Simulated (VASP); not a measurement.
# AlRu (Pm-3m) in VASP: single point with PBE

Aim: the single point of AlRu with PBE.

Everything below comes from runs of VASP 6.6.1. Logs are shortened: lines on timing, memory, paths and dates and some standing lists are left out, and cuts for length are marked.

### 1 The cell of the first run

Symmetry: Pm-3m, No. 221, cubic system. The conventional cell has a = 3.004 Å, b = 3.004 Å, c = 3.004 Å, α = 90.00°, β = 90.00°, γ = 90.00°. Within 3.4 Å of Ru (site symmetry m-3m) lie 8 Al at 2.60 Å and 6 Ru at 3.00 Å. Within 3.4 Å of Al (site symmetry m-3m) lie 8 Ru at 2.60 Å and 6 Al at 3.00 Å.

### 2 Single point, PBE

Contents of INCAR:

```
PREC = Accurate
ENCUT = 500
EDIFF = 1E-6
ISMEAR = 0
SIGMA = 0.1
LREAL = F
LASPH = T
NELM = 120
ALGO = Normal
ISIF = 2
LWAVE = F
LCHARG = T
GGA = PE
LELF = T
LVHAR = T
NBANDS = 16
GGA_COMPAT = F
```

Contents of KPOINTS:

```
regular mesh
0
Gamma
  14 14 14
```

Contents of POSCAR:

```
AlRu
1.0
    3.0037825172      0.0000000000      0.0000000000
    0.0000000000      3.0037825172      0.0000000000
    0.0000000000      0.0000000000      3.0037825172
Ru Al
1 1
Direct
    0.0000000000      0.0000000000      0.0000000000
    0.5000000000      0.5000000000      0.5000000000
```

Potentials or basis: VASP PAW PBE potentials, release 64 (Ru_pv, Al).

The run is started by

```console
$ cat potpaw_PBE.64/Ru_pv/POTCAR potpaw_PBE.64/Al/POTCAR > POTCAR
$ mpirun -np 1 vasp_std > vasp.out
```

OUTCAR:

```text
PREC = Accurate
   ENCUT = 500
   EDIFF = 1E-6
   ISMEAR = 0
   LREAL = F
   LASPH = T
   NELM = 120
   ISIF = 2
   GGA = PE

 ion  position               nearest neighbor table
   1  0.000  0.000  0.000-   2 2.60   2 2.60   2 2.60   2 2.60   2 2.60   2 2.60   2 2.60   2 2.60

   2  0.500  0.500  0.500-   1 2.60   1 2.60   1 2.60   1 2.60   1 2.60   1 2.60   1 2.60   1 2.60

  LATTYP: Found a simple cubic cell.
 ALAT       =     3.0037825172

  Lattice vectors:

 A1 = (   3.0037825172,   0.0000000000,   0.0000000000)
 A2 = (   0.0000000000,   3.0037825172,   0.0000000000)
 A3 = (   0.0000000000,   0.0000000000,   3.0037825172)

Analysis of symmetry for initial positions (statically):
=====================================================================
 Subroutine PRICEL returns:
 Original cell was already a primitive cell.

 Routine SETGRP: Setting up the symmetry group for a
 simple cubic supercell.

 Subroutine GETGRP returns: Found 48 space group operations
 (whereof 48 operations were pure point group operations)
 out of a pool of 48 trial point group operations.

The static configuration has the point symmetry O_h .

Analysis of symmetry for dynamics (positions and initial velocities):
=====================================================================
 Subroutine PRICEL returns:
 Original cell was already a primitive cell.

 Routine SETGRP: Setting up the symmetry group for a
 simple cubic supercell.

 Subroutine GETGRP returns: Found 48 space group operations
 (whereof 48 operations were pure point group operations)
 out of a pool of 48 trial point group operations.

The dynamic configuration has the point symmetry O_h .

 Subroutine INISYM returns: Found 48 space group operations
 (whereof 48 operations are pure point group operations),
 and found     1 'primitive' translations

----------------------------------------------------------------------------------------

                                     Primitive cell

  volume of cell :      27.1023

  direct lattice vectors                    reciprocal lattice vectors
     3.003782517  0.000000000  0.000000000     0.332913583  0.000000000  0.000000000
     0.000000000  3.003782517  0.000000000     0.000000000  0.332913583  0.000000000
     0.000000000  0.000000000  3.003782517     0.000000000  0.000000000  0.332913583

  length of vectors
     3.003782517  3.003782517  3.003782517     0.332913583  0.332913583  0.332913583

  position of ions in fractional coordinates (direct lattice)
     0.000000000  0.000000000  0.000000000
     0.500000000  0.500000000  0.500000000

  ion indices of the primitive-cell ions
   primitive index   ion index
                 1           1
                 2           2

----------------------------------------------------------------------------------------

 KPOINTS: regular mesh

Automatic generation of k-mesh.
 Grid dimensions read from file:
 generate k-points for:   14   14   14

 Generating k-lattice:

  Cartesian coordinates                     Fractional coordinates (reciprocal lattice)
     0.023779542  0.000000000  0.000000000     0.071428571  0.000000000  0.000000000
     0.000000000  0.023779542  0.000000000     0.000000000  0.071428571  0.000000000
     0.000000000  0.000000000  0.023779542     0.000000000  0.000000000  0.071428571

  Length of vectors
     0.023779542  0.023779542  0.023779542

  Shift w.r.t. Gamma in fractional coordinates (k-lattice)
     0.000000000  0.000000000  0.000000000

 Subroutine IBZKPT returns following result:
 ===========================================

 Found    120 irreducible k-points:

 Following reciprocal coordinates:
            Coordinates               Weight
  0.000000  0.000000  0.000000      1.000000
  0.071429  0.000000  0.000000      6.000000
  0.142857  0.000000  0.000000      6.000000
  0.214286  0.000000  0.000000      6.000000
  0.285714  0.000000  0.000000      6.000000
  0.357143  0.000000  0.000000      6.000000
[... 16 lines left out ...]
  0.285714  0.214286  0.000000     24.000000
  0.357143  0.214286  0.000000     24.000000
 [... further k-points ...]
   k-points           NKPTS =    120   k-points in BZ     NKDIM =    120   number of bands    NBANDS=     16
   number of dos      NEDOS =    301   number of ions     NIONS =      2
   total plane-waves  NPLWV =  13824
   dimension x,y,z NGX =    24 NGY =   24 NGZ =   24
   dimension x,y,z NGXF=    48 NGYF=   48 NGZF=   48
   ions per type =               1   1
   NGX,Y,Z   is equivalent  to a cutoff of  13.28, 13.28, 13.28 a.u.
   NGXF,Y,Z  is equivalent  to a cutoff of  26.57, 26.57, 26.57 a.u.
 SYSTEM =  unknown system
   PREC   = accura    normal or accurate (medium, high low for compatibility)
   ISTART =      0    job   : 0-new  1-cont  2-samecut
   ICHARG =      2    charge: 1-file 2-atom 10-const
   ISPIN  =      1    spin polarized calculation?
   LNONCOLLINEAR =      F non collinear calculations
   LSORBIT =      F    spin-orbit coupling
   LASPH  =      T    aspherical Exc in radial PAW
   ENCUT  =  500.0 eV  36.75 Ry    6.06 a.u.   5.48  5.48  5.48*2*pi/ulx,y,z
   NELM   =    120;   NELMIN=  2; NELMDL= -5     # of ELM steps
   EDIFF  = 0.1E-05   stopping-criterion for ELM
   LREAL  =      F    real-space projection
   EDIFFG = 0.1E-04   stopping-criterion for IOM
   NSW    =      0    number of steps for IOM
   IBRION =     -1    ionic relax: 0-MD 1-quasi-New 2-CG
   NFREE  =      0    steps in history (QN), initial steepest desc. (CG)
   ISIF   =      2    stress and relaxation
   ISYM   =      2    0-nonsym 1-usesym 2-fastsym
   POTIM  = 0.5000    time-step for ionic-motion
   TEBEG  =    0.0;   TEEND  =   0.0 temperature during run
   PSTRESS=    0.0 pullay stress
   NELECT =      17.0000    total number of electrons
   NUPDOWN=      -1.0000    fix difference up-down
   EMIN   =  10.00;   EMAX   =-10.00  energy-range for DOS
   EFERMI =   0.00;   METHOD = LEGACY
   ISMEAR =     0;   SIGMA  =   0.10  broadening in eV -4-tet -1-fermi 0-gaus
   EFERMI_NEDOS =   21; number of points for ismear=-14 and -15
   IALGO  =     38    algorithm
   IMIX   =      4    mixing-type and parameters
     AMIX     =   0.40;   BMIX     =  1.00
     AMIX_MAG =   1.60;   BMIX_MAG =  1.00
  volume/ion in A,a.u.               =      13.55        91.45
  Fermi-wavevector in a.u.,A,eV,Ry     =   1.401380  2.648225 26.720027  1.963867
  Thomas-Fermi vector in A             =   2.524247
   LORBIT       =      0    0 simple, 1 ext, 2 COOP (PROOUT), +10 PAW based schemes
   GGA     = PE    functional components
   LHFCALC =     F    Hartree Fock is set to
   AEXX    =    0.0000 exact exchange contribution
   IVDW    =     0    specifies the selected vdW correction
   LEPSILON=     F    determine dielectric tensor
   LRPA    =     F    only Hartree local field effects (RPA)
 non-spin polarized calculation
 Gauss-broadening in eV      SIGMA  =   0.10
  energy-cutoff  :      500.00
  volume of cell :       27.10
 maximum number of plane-waves:       715
 NGX is ok and might be reduce to    24

 number of electron      16.9999996 magnetization

 Free energy of the ion-electron system (eV)
  ---------------------------------------------------
  ext. energy  EPLUGINS =         0.00000000
  ---------------------------------------------------
  free energy    TOTEN  =       -14.25808618 eV

  energy without entropy =      -14.24825166  energy(sigma->0) =      -14.25316892

 E-fermi :  10.5435     XC(G=0): -12.5038

 val. band max:       10.5283956535   @ k =   0.5000   0.2857   0.1429
 cond. band min:      10.5442232197   @ k =   0.1429   0.0714   0.0714
 fundamental gap:      0.0158275662
 Fermi energy:        10.5434722998

 k-point     1 :       0.0000    0.0000    0.0000
  band No.  band energies     occupation
      1     -31.2162      2.00000
      2     -31.2162      2.00000
      3     -31.2162      2.00000
      4       0.9420      2.00000
      5       7.0476      2.00000
      6       7.0476      2.00000
[... 8 lines left out ...]
     15      22.6730      0.00000
     16      25.4229      0.00000

 k-point     2 :       0.0714    0.0000    0.0000
  band No.  band energies     occupation
      1     -31.2262      2.00000
      2     -31.2153      2.00000
      3     -31.2153      2.00000
      4       1.0391      2.00000
      5       7.0806      2.00000
      6       7.0815      2.00000
[... 8 lines left out ...]
     15      22.6731      0.00000
     16      25.7319      0.00000

 k-point     3 :       0.1429    0.0000    0.0000
  band No.  band energies     occupation
      1     -31.2542      2.00000
      2     -31.2130      2.00000
      3     -31.2130      2.00000
      4       1.3260      2.00000
      5       7.1518      2.00000
      6       7.1790      2.00000
[... 8 lines left out ...]
     15      22.6757      0.00000
     16      26.7117      0.00000

 k-point     4 :       0.2143    0.0000    0.0000
  band No.  band energies     occupation
      1     -31.2943      2.00000
      2     -31.2095      2.00000
      3     -31.2095      2.00000
      4       1.7901      2.00000
      5       7.1731      2.00000
      6       7.3263      2.00000
[... 8 lines left out ...]
     15      23.0434      0.00000
     16      27.5562      0.00000
[... 324 lines left out ...]
 k-point    22 :       0.2143    0.2143    0.0000
  band No.  band energies     occupation
      1     -31.2887      2.00000
      2     -31.2843      2.00000
      3     -31.2029      2.00000
      4       2.5663      2.00000
      5       7.3084      2.00000
      6       7.6584      2.00000
[... 8 lines left out ...]
     15      25.0710      0.00000
     16      25.1592      0.00000

 k-point    23 :       0.2857    0.2143    0.0000
  band No.  band energies     occupation
      1     -31.3303      2.00000
      2     -31.2819      2.00000
      3     -31.1991      2.00000
      4       3.1196      2.00000
      5       7.1154      2.00000
      6       7.8539      2.00000
[... 8 lines left out ...]
     15      24.0595      0.00000
     16      25.7491      0.00000

 k-point    24 :       0.3571    0.2143    0.0000
  band No.  band energies     occupation
      1     -31.3693      2.00000
      2     -31.2779      2.00000
      3     -31.1957      2.00000
      4       3.7677      2.00000
      5       6.6715      2.00000
      6       8.0452      2.00000
[... 8 lines left out ...]
     15      22.9705      0.00000
     16      24.8001      0.00000

 [... further k-points ...]

------------------------ aborting loop because EDIFF is reached ----------------------------------------

  FORCE on cell =-STRESS in cart. coord.  units (eV):
  Direction    XX          YY          ZZ          XY          YZ          ZX
  --------------------------------------------------------------------------------------
  -------------------------------------------------------------------------------------
  Total        0.0049394      0.0049394      0.0049394     -0.0000000     -0.0000000      0.0000000
  in kB        0.2920005      0.2920005      0.2920005     -0.0000000     -0.0000000      0.0000000
  external PRESSURE =       0.2920005 kB  Pullay stress =       0.0000000 kB

 VOLUME and BASIS-vectors are now :
 -----------------------------------------------------------------------------
  energy-cutoff  :      500.00
  volume of cell :       27.10
      direct lattice vectors                 reciprocal lattice vectors
     3.003782517  0.000000000  0.000000000     0.332913583  0.000000000  0.000000000
     0.000000000  3.003782517  0.000000000     0.000000000  0.332913583  0.000000000
     0.000000000  0.000000000  3.003782517     0.000000000  0.000000000  0.332913583

 POSITION                                       TOTAL-FORCE (eV/Angst)
 -----------------------------------------------------------------------------------
      0.00000      0.00000      0.00000         0.000000      0.000000      0.000000
      1.50189      1.50189      1.50189         0.000000      0.000000      0.000000
 -----------------------------------------------------------------------------------
    total drift:                                0.000000      0.000000      0.000000

  FREE ENERGIE OF THE ION-ELECTRON SYSTEM (eV)
  ---------------------------------------------------
  free  energy   TOTEN  =       -14.2580861833 eV

  energy  without entropy=      -14.2482516561  energy(sigma->0) =      -14.25316892
```

Run time: 23 s. Hardware: 1 thread of Intel Xeon 8481C, shared host; peak memory 0.17 GiB.

Results:

| Property | Result |
| --- | --- |
| Free energy | -14.2581 eV |
| Pressure | 0.0 GPa |
| Band gap on the k mesh | zero (an odd number of electrons rules out a gap without spin polarisation) |

Levels at points of the mesh, in eV from the Fermi level:
| k point | band 7 | band 8 | band 9 | band 10 | band 11 | band 12 |
| --- | --- | --- | --- | --- | --- | --- |
| (0.00, 0.00, 0.00) | 0.18 | 0.18 | 0.18 | 6.02 | 6.02 | 6.02 |
| (0.50, 0.00, 0.00) | -1.57 | -1.57 | 0.42 | 2.25 | 7.46 | 10.97 |
| (0.50, 0.50, 0.00) | -1.36 | -1.14 | -1.14 | 1.51 | 5.24 | 6.11 |
| (0.50, 0.50, 0.50) | 1.60 | 1.60 | 2.50 | 4.11 | 4.11 | 4.11 |
